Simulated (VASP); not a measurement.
# HfB in VASP: further runs

Runs on HfB. Level: PBE. Tasks: single point.

Everything below comes from runs of VASP 6.6.1. Logs are shortened: lines on timing, memory, paths and dates and some standing lists are left out, and cuts for length are marked.

## 1. The cell of the first run

The cell holds a slab with vacuum, 8 atoms: a = 3.418 Å, b = 3.418 Å, c = 24.768 Å, α = 90.00°, β = 90.00°, γ = 120.00°.

## 2. Single point, PBE

Input file INCAR:

```
SYSTEM = HfB
PREC = Accurate
ENCUT = 420
EDIFF = 1E-6
ISMEAR = 0
SIGMA = 0.1
LREAL = .FALSE.
LASPH = .TRUE.
NELM = 120
ALGO = Normal
ISIF = 2
LWAVE = .FALSE.
LCHARG = .TRUE.
LDIPOL = .TRUE.
IDIPOL = 3
DIPOL = 0.5 0.5 0.500
GGA = PE
LELF = .TRUE.
LVHAR = .TRUE.
LVACPOTAV = .TRUE.
NBANDS = 36
GGA_COMPAT = .FALSE.
NELMDL = -8
```

Input file KPOINTS:

```
regular mesh
0
G
  18 18 1
  0 0 0
```

Input file POSCAR:

```
HfB
1.0
    3.4180103421      0.0000000000      0.0000000000
   -1.7090051710      2.9600837866      0.0000000000
    0.0000000000      0.0000000000     24.7677781526
Hf B
4 4
Direct
    0.3333333333      0.6666666667      0.3028127898
    0.0000000000      0.0000000000      0.4154911956
    0.6666666667      0.3333333333      0.5281696015
    0.3333333333      0.6666666667      0.6408480073
    0.6666666667      0.3333333333      0.3591519927
    0.3333333333      0.6666666667      0.4718303985
    0.0000000000      0.0000000000      0.5845088044
    0.6666666667      0.3333333333      0.6971872102
```

Potentials or basis: VASP PAW PBE potentials, release 64 (Hf_pv, B).

Started as:

```sh
> cat potpaw_PBE.64/Hf_pv/POTCAR potpaw_PBE.64/B/POTCAR > POTCAR
> mpirun -np 1 vasp_std > vasp.out
```

OUTCAR:

```text
SYSTEM = HfB
   PREC = Accurate
   ENCUT = 420
   EDIFF = 1E-6
   ISMEAR = 0
   LREAL = .FALSE.
   LASPH = .TRUE.
   NELM = 120
   ISIF = 2
   GGA = PE
   NELMDL = -8

 ion  position               nearest neighbor table
   1  0.333  0.667  0.303-   5 2.42   5 2.42   5 2.42   2 3.42   2 3.42   2 3.42
   2  0.000  0.000  0.415-   5 2.42   6 2.42   5 2.42   6 2.42   5 2.42   6 2.42   1 3.42   1 3.42
                             1 3.42   3 3.42   3 3.42   3 3.42
   3  0.667  0.333  0.528-   7 2.42   7 2.42   7 2.42   6 2.42   6 2.42   6 2.42   4 3.42   4 3.42
                             4 3.42   2 3.42   2 3.42   2 3.42
   4  0.333  0.667  0.641-   8 2.42   7 2.42   8 2.42   7 2.42   7 2.42   8 2.42   3 3.42   3 3.42
                             3 3.42
   5  0.667  0.333  0.359-   1 2.42   2 2.42   1 2.42   2 2.42   2 2.42   1 2.42
   6  0.333  0.667  0.472-   2 2.42   2 2.42   2 2.42   3 2.42   3 2.42   3 2.42
   7  0.000  0.000  0.585-   4 2.42   3 2.42   4 2.42   3 2.42   4 2.42   3 2.42
   8  0.667  0.333  0.697-   4 2.42   4 2.42   4 2.42

  LATTYP: Found a hexagonal cell.
 ALAT       =     3.4180103421
 C/A-ratio  =     7.2462560594

  Lattice vectors:

 A1 = (   3.4180103421,   0.0000000000,   0.0000000000)
 A2 = (  -1.7090051710,   2.9600837866,   0.0000000000)
 A3 = (   0.0000000000,   0.0000000000,  24.7677781526)

Analysis of symmetry for initial positions (statically):
=====================================================================
 Subroutine PRICEL returns:
 Original cell was already a primitive cell.

 Routine SETGRP: Setting up the symmetry group for a
 hexagonal supercell.

 Subroutine GETGRP returns: Found  6 space group operations
 (whereof  6 operations were pure point group operations)
 out of a pool of 24 trial point group operations.

The static configuration has the point symmetry C_3v.

Analysis of symmetry for dynamics (positions and initial velocities):
=====================================================================
 Subroutine PRICEL returns:
 Original cell was already a primitive cell.

 Routine SETGRP: Setting up the symmetry group for a
 hexagonal supercell.

 Subroutine GETGRP returns: Found  6 space group operations
 (whereof  6 operations were pure point group operations)
 out of a pool of 24 trial point group operations.

The dynamic configuration has the point symmetry C_3v.

 Subroutine INISYM returns: Found  6 space group operations
 (whereof  6 operations are pure point group operations),
 and found     1 'primitive' translations

----------------------------------------------------------------------------------------

                                     Primitive cell

  volume of cell :     250.5904

  direct lattice vectors                    reciprocal lattice vectors
     3.418010342  0.000000000  0.000000000     0.292567868  0.168914138  0.000000000
    -1.709005171  2.960083787  0.000000000     0.000000000  0.337828275  0.000000000
     0.000000000  0.000000000 24.767778153     0.000000000  0.000000000  0.040375039

  length of vectors
     3.418010342  3.418010342 24.767778153     0.337828275  0.337828275  0.040375039

  position of ions in fractional coordinates (direct lattice)
     0.333333333  0.666666667  0.302812790
     0.000000000  0.000000000  0.415491196
     0.666666667  0.333333333  0.528169601
     0.333333333  0.666666667  0.640848007
     0.666666667  0.333333333  0.359151993
     0.333333333  0.666666667  0.471830399
     0.000000000  0.000000000  0.584508804
     0.666666667  0.333333333  0.697187210

  ion indices of the primitive-cell ions
   primitive index   ion index
                 1           1
                 2           2
                 3           3
                 4           4
                 5           5
                 6           6
                 7           7
                 8           8

----------------------------------------------------------------------------------------

 KPOINTS: regular mesh

Automatic generation of k-mesh.
 Grid dimensions read from file:
 generate k-points for:   18   18    1

 Generating k-lattice:

  Cartesian coordinates                     Fractional coordinates (reciprocal lattice)
     0.016253770  0.009384119  0.000000000     0.055555556  0.000000000  0.000000000
     0.000000000  0.018768238  0.000000000     0.000000000  0.055555556  0.000000000
     0.000000000  0.000000000  0.040375039     0.000000000  0.000000000  1.000000000

  Length of vectors
     0.018768238  0.018768238  0.040375039

  Shift w.r.t. Gamma in fractional coordinates (k-lattice)
     0.000000000  0.000000000  0.000000000

 Subroutine IBZKPT returns following result:
 ===========================================

 Found     37 irreducible k-points:

 Following reciprocal coordinates:
            Coordinates               Weight
  0.000000  0.000000  0.000000      1.000000
  0.055556  0.000000  0.000000      6.000000
  0.111111  0.000000  0.000000      6.000000
  0.166667 -0.000000  0.000000      6.000000
  0.222222 -0.000000  0.000000      6.000000
  0.277778  0.000000  0.000000      6.000000
[... 16 lines left out ...]
  0.333333  0.111111  0.000000     12.000000
  0.388889  0.111111  0.000000     12.000000
 [... further k-points ...]
   k-points           NKPTS =     37   k-points in BZ     NKDIM =     37   number of bands    NBANDS=     36
   number of dos      NEDOS =    301   number of ions     NIONS =      8
   total plane-waves  NPLWV =  96768
   dimension x,y,z NGX =    24 NGY =   24 NGZ =  168
   dimension x,y,z NGXF=    48 NGYF=   48 NGZF=  336
   ions per type =               4   4
   NGX,Y,Z   is equivalent  to a cutoff of  11.67, 11.67, 11.28 a.u.
   NGXF,Y,Z  is equivalent  to a cutoff of  23.35, 23.35, 22.55 a.u.
 SYSTEM =  HfB
   PREC   = accura    normal or accurate (medium, high low for compatibility)
   ISTART =      0    job   : 0-new  1-cont  2-samecut
   ICHARG =      2    charge: 1-file 2-atom 10-const
   ISPIN  =      1    spin polarized calculation?
   LNONCOLLINEAR =      F non collinear calculations
   LSORBIT =      F    spin-orbit coupling
   LASPH  =      T    aspherical Exc in radial PAW
   ENCUT  =  420.0 eV  30.87 Ry    5.56 a.u.   5.71  5.71 41.39*2*pi/ulx,y,z
   NELM   =    120;   NELMIN=  2; NELMDL= -8     # of ELM steps
   EDIFF  = 0.1E-05   stopping-criterion for ELM
   LREAL  =      F    real-space projection
[... 7 lines left out ...]
   TEBEG  =    0.0;   TEEND  =   0.0 temperature during run
   PSTRESS=    0.0 pullay stress
   NELECT =      52.0000    total number of electrons
   NUPDOWN=      -1.0000    fix difference up-down
   EMIN   =  10.00;   EMAX   =-10.00  energy-range for DOS
   EFERMI =   0.00;   METHOD = LEGACY
   ISMEAR =     0;   SIGMA  =   0.10  broadening in eV -4-tet -1-fermi 0-gaus
   EFERMI_NEDOS =   21; number of points for ismear=-14 and -15
   IALGO  =     38    algorithm
   IMIX   =      4    mixing-type and parameters
     AMIX     =   0.40;   BMIX     =  1.00
     AMIX_MAG =   1.60;   BMIX_MAG =  1.00
  volume/ion in A,a.u.               =      31.32       211.38
  Fermi-wavevector in a.u.,A,eV,Ry     =   0.969217  1.831555 12.781069  0.939382
  Thomas-Fermi vector in A             =   2.099251
   LORBIT       =      0    0 simple, 1 ext, 2 COOP (PROOUT), +10 PAW based schemes
   GGA     = PE    functional components
   LHFCALC =     F    Hartree Fock is set to
   AEXX    =    0.0000 exact exchange contribution
   IVDW    =     0    specifies the selected vdW correction
   LEPSILON=     F    determine dielectric tensor
   LRPA    =     F    only Hartree local field effects (RPA)
 non-spin polarized calculation
 Gauss-broadening in eV      SIGMA  =   0.10
  energy-cutoff  :      420.00
  volume of cell :      250.59
 maximum number of plane-waves:      4916
 NGX is ok and might be reduce to    24
   NGX = 11   NGY = 11   NGZ = 83

 dipolmoment           0.000000      0.000000     -0.002706 electrons x Angstroem

 number of electron      52.0000005 magnetization

 dipolmoment           0.000000      0.000000      0.074049 electrons x Angstroem

 Free energy of the ion-electron system (eV)
  ---------------------------------------------------
  ext. energy  EPLUGINS =         0.00000000
  ---------------------------------------------------
  free energy    TOTEN  =       -65.37824451 eV

  energy without entropy =      -65.33713217  energy(sigma->0) =      -65.35768834

 E-fermi :  -0.3847     XC(G=0):  -6.2196

 val. band max:       -0.3961746154   @ k =   0.2222  -0.0000   0.0000
 cond. band min:      -0.3806753725   @ k =   0.3333   0.3333   0.0000
 fundamental gap:      0.0154992429
 Fermi energy:        -0.3846528795

 k-point     1 :       0.0000    0.0000    0.0000
  band No.  band energies     occupation
      1     -31.3228      2.00000
      2     -30.9942      2.00000
      3     -30.9942      2.00000
      4     -30.0318      2.00000
      5     -29.8484      2.00000
      6     -29.7832      2.00000
[... 28 lines left out ...]
     35       3.3568      0.00000
     36       3.3568      0.00000

 k-point     2 :       0.0556    0.0000    0.0000
  band No.  band energies     occupation
      1     -31.3214      2.00000
      2     -31.0034      2.00000
      3     -30.9964      2.00000
      4     -30.0292      2.00000
      5     -29.8473      2.00000
      6     -29.7935      2.00000
[... 28 lines left out ...]
     35       3.3499      0.00000
     36       3.3984      0.00000

 k-point     3 :       0.1111    0.0000    0.0000
  band No.  band energies     occupation
      1     -31.3174      2.00000
      2     -31.0297      2.00000
      3     -31.0026      2.00000
      4     -30.0219      2.00000
      5     -29.8468      2.00000
      6     -29.8199      2.00000
[... 28 lines left out ...]
     35       3.3698      0.00000
     36       3.5132      0.00000
[... 742 lines left out ...]
 k-point    23 :       0.3333    0.1111    0.0000
  band No.  band energies     occupation
      1     -31.2807      2.00000
      2     -31.2492      2.00000
      3     -31.0770      2.00000
      4     -30.0792      2.00000
      5     -29.9650      2.00000
      6     -29.9061      2.00000
[... 28 lines left out ...]
     35       4.0721      0.00000
     36       4.5401      0.00000

 k-point    24 :       0.3889    0.1111    0.0000
  band No.  band energies     occupation
      1     -31.2773      2.00000
      2     -31.2704      2.00000
      3     -31.0847      2.00000
      4     -30.1035      2.00000
      5     -29.9641      2.00000
      6     -29.9294      2.00000
[... 28 lines left out ...]
     35       4.3877      0.00000
     36       4.6687      0.00000

 [... further k-points ...]
[... 5 lines left out ...]
  --------------------------------------------------------------------------------------
  -------------------------------------------------------------------------------------
  Total       -3.4510571     -3.4510571     -3.7522336     -0.0000000     -0.0000000     -0.0000000
  in kB      -22.0647137    -22.0647137    -23.9903194     -0.0000000     -0.0000000     -0.0000000
  external PRESSURE =     -22.7065822 kB  Pullay stress =       0.0000000 kB

 VOLUME and BASIS-vectors are now :
 -----------------------------------------------------------------------------
  energy-cutoff  :      420.00
  volume of cell :      250.59
      direct lattice vectors                 reciprocal lattice vectors
     3.418010342  0.000000000  0.000000000     0.292567868  0.168914138  0.000000000
    -1.709005171  2.960083787  0.000000000     0.000000000  0.337828275  0.000000000
     0.000000000  0.000000000 24.767778153     0.000000000  0.000000000  0.040375039

 POSITION                                       TOTAL-FORCE (eV/Angst)
 -----------------------------------------------------------------------------------
     -0.00000      1.97339      7.50000         0.000000     -0.000000      1.678594
      0.00000      0.00000     10.29079        -0.000000     -0.000000     -0.161647
      1.70901      0.98669     13.08159         0.000000     -0.000000      0.166733
     -0.00000      1.97339     15.87238         0.000000     -0.000000     -0.248496
      1.70901      0.98669      8.89540        -0.000000     -0.000000     -1.557326
     -0.00000      1.97339     11.68619        -0.000000      0.000000     -0.108012
      0.00000      0.00000     14.47698         0.000000      0.000000      0.611116
      1.70901      0.98669     17.26778        -0.000000     -0.000000     -0.380962
 -----------------------------------------------------------------------------------
    total drift:                                0.000000      0.000000     -0.004463

  FREE ENERGIE OF THE ION-ELECTRON SYSTEM (eV)
  ---------------------------------------------------
  free  energy   TOTEN  =       -65.3782445055 eV

  energy  without entropy=      -65.3371321677  energy(sigma->0) =      -65.35768834

 vacuum level on the upper side and lower side of the slab         5.057         3.733
```

Wall time 38 min (1 thread of Intel Xeon 8259CL, shared host); peak memory 0.39 GiB.

Results:

| Item | Value |
| --- | --- |
| Free energy | -65.3782 eV |
| Largest force | 1.679 eV/Å |
| Band gap on the k mesh | zero (bands 26 and 27 overlap by 0.62 eV) |

Forces in eV/Å, atoms in the order of the input:
```
Hf   0.000  0.000  1.679
Hf   0.000  0.000 -0.162
Hf   0.000  0.000  0.167
Hf   0.000  0.000 -0.248
B    0.000  0.000 -1.557
B    0.000  0.000 -0.108
B    0.000  0.000  0.611
B    0.000  0.000 -0.381
```

Levels at points of the mesh, in eV from the Fermi level:
```csv
k point,band 24,band 25,band 26,band 27,band 28,band 29
"(0.00, 0.00, 0.00)",-0.20,0.49,0.49,0.96,1.66,1.66
"(0.50, 0.00, 0.00)",-1.06,-0.49,-0.46,0.32,0.51,1.62
```

Caveat: spin-orbit coupling is left out, which moves the levels of the heavy elements.

## 3. Single point, PBE

Input file INCAR:

```
PREC     = Accurate       # precision mode
ENCUT    = 420            # plane-wave cutoff, eV
EDIFF    = 1E-6           # SCF threshold, eV
ISMEAR   = 0              # smearing method
SIGMA    = 0.1            # smearing width, eV
LREAL    = False          # projectors in reciprocal space
LASPH    = True           # aspherical terms in the spheres
NELM     = 120            # most SCF steps
ALGO     = Normal         # electronic algorithm
ISIF     = 2              # what is computed and relaxed
LWAVE    = False          # write WAVECAR
LCHARG   = False          # write CHGCAR
LDIPOL   = True         
IDIPOL   = 3            
DIPOL    = 0.5 0.5 0.500
GGA      = PE             # functional
NBANDS   = 36             # bands
GGA_COMPAT= False        
NELMDL   = -8
```

Input file KPOINTS:

```
Automatic mesh
0
Gamma
  12 12 3
```

POSCAR is that of step 2.

Potentials or basis: VASP PAW PBE potentials, release 64 (Hf_pv, B).

Started as:

```sh
> cat potpaw_PBE.64/Hf_pv/POTCAR potpaw_PBE.64/B/POTCAR > POTCAR
> mpirun -np 1 vasp_std > vasp.out
```

Run time: 18 min. Hardware: 1 thread of Intel Xeon 8259CL, shared host; peak memory 0.44 GiB.

The run converged. Its results:

```
Free energy            : -65.3816 eV
Largest force          : 1.692 eV/Å
Band gap on the k mesh : zero (bands 26 and 27 overlap by 0.63 eV)
```

Forces on the atoms (eV/Å):
```
Hf   0.000  0.000  1.692
Hf   0.000  0.000 -0.183
Hf   0.000  0.000  0.147
Hf   0.000  0.000 -0.248
B    0.000  0.000 -1.562
B    0.000  0.000 -0.088
B    0.000  0.000  0.621
B    0.000  0.000 -0.379
```

Levels at points of the mesh, in eV from the Fermi level:
```tsv
k point	band 22	band 23	band 24	band 25	band 26	band 27	band 28	band 29	band 30	band 31
(0.00, 0.00, 0.00)	-0.53	-0.53	-0.20	0.49	0.49	0.96	1.66	1.66	2.61	2.61
(0.50, 0.00, 0.00)	-1.24	-1.08	-1.06	-0.48	-0.46	0.32	0.51	1.62	1.72	2.00
```

Caveat: spin-orbit coupling is left out, which moves the levels of the heavy elements.
